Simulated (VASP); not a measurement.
# WSe2 (n.a) in VASP: single point with PBEsol

Aim: the single point of WSe2 (n.a) with PBEsol.

Program: VASP 6.6.1. These are calculated values, not measurements. Logs are shortened: lines on timing, memory, paths and dates and some standing lists are left out, and cuts for length are marked.

## Step 1: The cell of the first run

The cell holds a slab with vacuum, 3 atoms: a = 3.316 Å, b = 3.316 Å, c = 21.960 Å, α = 90.00°, β = 90.00°, γ = 120.00°.

## Step 2: Single point, PBEsol

INCAR

```
SYSTEM = WSe2
ALGO = Normal ; DIPOL = 0.5 0.5 0.421
EDIFF = 1E-6 ; ENCUT = 400
GGA = PS ; GGA_COMPAT = .False.
IDIPOL = 3 ; ISIF = 2
ISMEAR = 0 ; LASPH = .True.
LCHARG = .False. ; LDIPOL = .True.
LREAL = .False. ; LWAVE = .False.
NBANDS = 20 ; NELM = 120
NELMDL = -8 ; PREC = Accurate
SIGMA = 0.04
```

KPOINTS

```
k-points
0
Gamma
  12 12 1
  0 0 0
```

POSCAR

```
WSe2
1.0
    3.3161001911      0.0000000000      0.0000000000
   -1.6580500956      2.8718270070      0.0000000000
    0.0000000000      0.0000000000     21.9600000000
Se W
2 1
Direct
    0.6666666667      0.3333333333      0.3455755013
    0.6666666667      0.3333333333      0.4964200259
    0.3333333333      0.6666666667      0.4209620076
```

Potentials or basis: VASP PAW PBE potentials, release 64 (Se, W_sv).

Started as:

```
$ cat potpaw_PBE.64/Se/POTCAR potpaw_PBE.64/W_sv/POTCAR > POTCAR
$ mpirun -np 1 vasp_std > vasp.out
```

OUTCAR:

```text
SYSTEM = WSe2
   EDIFF = 1E-6
   ENCUT = 400
   GGA = PS
   ISIF = 2
   ISMEAR = 0
   LASPH = .True.
   LREAL = .False.
   NELM = 120
   NELMDL = -8
   PREC = Accurate

 ion  position               nearest neighbor table
   1  0.667  0.333  0.346-   3 2.53   3 2.53   3 2.53
   2  0.667  0.333  0.496-   3 2.53   3 2.53   3 2.53
   3  0.333  0.667  0.421-   1 2.53   1 2.53   1 2.53   2 2.53   2 2.53   2 2.53

  LATTYP: Found a hexagonal cell.
 ALAT       =     3.3161001911
 C/A-ratio  =     6.6222365835

  Lattice vectors:

 A1 = (   3.3161001911,   0.0000000000,   0.0000000000)
 A2 = (  -1.6580500956,   2.8718270070,   0.0000000000)
 A3 = (   0.0000000000,   0.0000000000,  21.9600000000)

Analysis of symmetry for initial positions (statically):
=====================================================================
 Subroutine PRICEL returns:
 Original cell was already a primitive cell.

 Routine SETGRP: Setting up the symmetry group for a
 hexagonal supercell.

 Subroutine GETGRP returns: Found  6 space group operations
 (whereof  6 operations were pure point group operations)
 out of a pool of 24 trial point group operations.

The static configuration has the point symmetry C_3v.

Analysis of symmetry for dynamics (positions and initial velocities):
=====================================================================
 Subroutine PRICEL returns:
 Original cell was already a primitive cell.

 Routine SETGRP: Setting up the symmetry group for a
 hexagonal supercell.

 Subroutine GETGRP returns: Found  6 space group operations
 (whereof  6 operations were pure point group operations)
 out of a pool of 24 trial point group operations.

The dynamic configuration has the point symmetry C_3v.

 Subroutine INISYM returns: Found  6 space group operations
 (whereof  6 operations are pure point group operations),
 and found     1 'primitive' translations

----------------------------------------------------------------------------------------

                                     Primitive cell

  volume of cell :     209.1309

  direct lattice vectors                    reciprocal lattice vectors
     3.316100191  0.000000000  0.000000000     0.301559043  0.174105195  0.000000000
    -1.658050096  2.871827007  0.000000000     0.000000000  0.348210389  0.000000000
     0.000000000  0.000000000 21.960000000     0.000000000  0.000000000  0.045537341

[... 83 lines left out ...]
   IBRION =     -1    ionic relax: 0-MD 1-quasi-New 2-CG
   NFREE  =      0    steps in history (QN), initial steepest desc. (CG)
   ISIF   =      2    stress and relaxation
   ISYM   =      2    0-nonsym 1-usesym 2-fastsym
   POTIM  = 0.5000    time-step for ionic-motion
   TEBEG  =    0.0;   TEEND  =   0.0 temperature during run
   PSTRESS=    0.0 pullay stress
   NELECT =      26.0000    total number of electrons
   NUPDOWN=      -1.0000    fix difference up-down
   EMIN   =  10.00;   EMAX   =-10.00  energy-range for DOS
   EFERMI =   0.00;   METHOD = LEGACY
   ISMEAR =     0;   SIGMA  =   0.04  broadening in eV -4-tet -1-fermi 0-gaus
   EFERMI_NEDOS =   21; number of points for ismear=-14 and -15
   IALGO  =     38    algorithm
   IMIX   =      4    mixing-type and parameters
     AMIX     =   0.40;   BMIX     =  1.00
     AMIX_MAG =   1.60;   BMIX_MAG =  1.00
  volume/ion in A,a.u.               =      69.71       470.43
  Fermi-wavevector in a.u.,A,eV,Ry     =   0.817071  1.544041  9.083320  0.667605
  Thomas-Fermi vector in A             =   1.927453
   LORBIT       =      0    0 simple, 1 ext, 2 COOP (PROOUT), +10 PAW based schemes
   GGA     = PS    functional components
   LHFCALC =     F    Hartree Fock is set to
   AEXX    =    0.0000 exact exchange contribution
   IVDW    =     0    specifies the selected vdW correction
   LEPSILON=     F    determine dielectric tensor
   LRPA    =     F    only Hartree local field effects (RPA)
 non-spin polarized calculation
 Gauss-broadening in eV      SIGMA  =   0.04
  energy-cutoff  :      400.00
  volume of cell :      209.13
 maximum number of plane-waves:      3875
 NGX is ok and might be reduce to    24
   NGX = 11   NGY = 11   NGZ = 71

 dipolmoment           0.000000      0.000000      0.000026 electrons x Angstroem

 number of electron      25.9999996 magnetization

 dipolmoment           0.000000      0.000000     -0.000076 electrons x Angstroem

 Free energy of the ion-electron system (eV)
  ---------------------------------------------------
  ext. energy  EPLUGINS =         0.00000000
  ---------------------------------------------------
  free energy    TOTEN  =       -23.21937489 eV

  energy without entropy =      -23.21937489  energy(sigma->0) =      -23.21937489

 E-fermi :  -1.8066     XC(G=0):  -3.6536

 val. band max:       -1.9969895649   @ k =   0.3333   0.3333   0.0000
 cond. band min:      -0.4878707599   @ k =   0.3333   0.3333   0.0000
 fundamental gap:      1.5091188050
 Fermi energy:        -1.8066085556

 k-point     1 :       0.0000    0.0000    0.0000
  band No.  band energies     occupation
      1     -75.9835      2.00000
      2     -40.2155      2.00000
      3     -40.1105      2.00000
      4     -40.1105      2.00000
      5     -16.7591      2.00000
      6     -15.4404      2.00000
[... 426 lines left out ...]
     19       4.4061      0.00000
     20       6.7186      0.00000

------------------------ aborting loop because EDIFF is reached ----------------------------------------

 vacuum level on the upper side and lower side of the slab       (xc-potential included)        -0.119        -0.116

  FORCE on cell =-STRESS in cart. coord.  units (eV):
  Direction    XX          YY          ZZ          XY          YZ          ZX
  --------------------------------------------------------------------------------------
  -------------------------------------------------------------------------------------
  Total       -1.0980149     -1.0980149      0.1215774      0.0000000      0.0000000      0.0000000
  in kB       -8.4120248     -8.4120248      0.9314193      0.0000000      0.0000000      0.0000000
  external PRESSURE =      -5.2975434 kB  Pullay stress =       0.0000000 kB

 VOLUME and BASIS-vectors are now :
 -----------------------------------------------------------------------------
  energy-cutoff  :      400.00
  volume of cell :      209.13
      direct lattice vectors                 reciprocal lattice vectors
     3.316100191  0.000000000  0.000000000     0.301559043  0.174105195  0.000000000
    -1.658050096  2.871827007  0.000000000     0.000000000  0.348210389  0.000000000
     0.000000000  0.000000000 21.960000000     0.000000000  0.000000000  0.045537341

 POSITION                                       TOTAL-FORCE (eV/Angst)
 -----------------------------------------------------------------------------------
      1.65805      0.95728      7.58884         0.000000      0.000000     -0.056453
      1.65805      0.95728     10.90138        -0.000000      0.000000      0.033727
     -0.00000      1.91455      9.24433         0.000000     -0.000000      0.022726
 -----------------------------------------------------------------------------------
    total drift:                                0.000000     -0.000000     -0.000319

  FREE ENERGIE OF THE ION-ELECTRON SYSTEM (eV)
  ---------------------------------------------------
  free  energy   TOTEN  =       -23.2193748905 eV

  energy  without entropy=      -23.2193748905  energy(sigma->0) =      -23.21937489

 vacuum level on the upper side and lower side of the slab         3.073         3.075
```

OSZICAR:

```text
N       E                     dE             d eps       ncg     rms          rms(c)
DAV:   1     0.156500430153E+03    0.15650E+03   -0.12001E+04   912   0.839E+02
DAV:   2    -0.108078877672E+02   -0.16731E+03   -0.16319E+03  1016   0.217E+02
DAV:   3    -0.240484340806E+02   -0.13241E+02   -0.13148E+02  1032   0.596E+01
[... 16 lines left out ...]
DAV:  20    -0.232193510429E+02   -0.20165E-04   -0.29832E-07   796   0.234E-03    0.260E-03
DAV:  21    -0.232193700282E+02   -0.18985E-04   -0.41290E-07   792   0.195E-03    0.985E-04
DAV:  22    -0.232193722662E+02   -0.22379E-05   -0.25578E-08   664   0.728E-04    0.457E-04
DAV:  23    -0.232193743818E+02   -0.21156E-05   -0.38763E-08   616   0.623E-04    0.269E-04
DAV:  24    -0.232193748905E+02   -0.50875E-06   -0.10007E-08   556   0.312E-04
   1 F= -.23219375E+02 E0= -.23219375E+02  d E =-.455035E-13
```

Wall time 2.4 min (1 thread of Intel Xeon 8259CL, shared host); peak memory 0.28 GiB.

Results:

| Quantity | Value |
| --- | --- |
| Free energy | -23.2194 eV |
| Largest force | 0.056 eV/Å |
| Band gap on the k mesh | 1.51 eV, direct |

Forces on the atoms (eV/Å):
```
Se   0.000  0.000 -0.056
Se   0.000  0.000  0.034
W    0.000  0.000  0.023
```

Caveat: the PAW data sets were made with another functional, which shifts forces and pressure a little; spin-orbit coupling is left out, which moves the levels of the heavy elements.
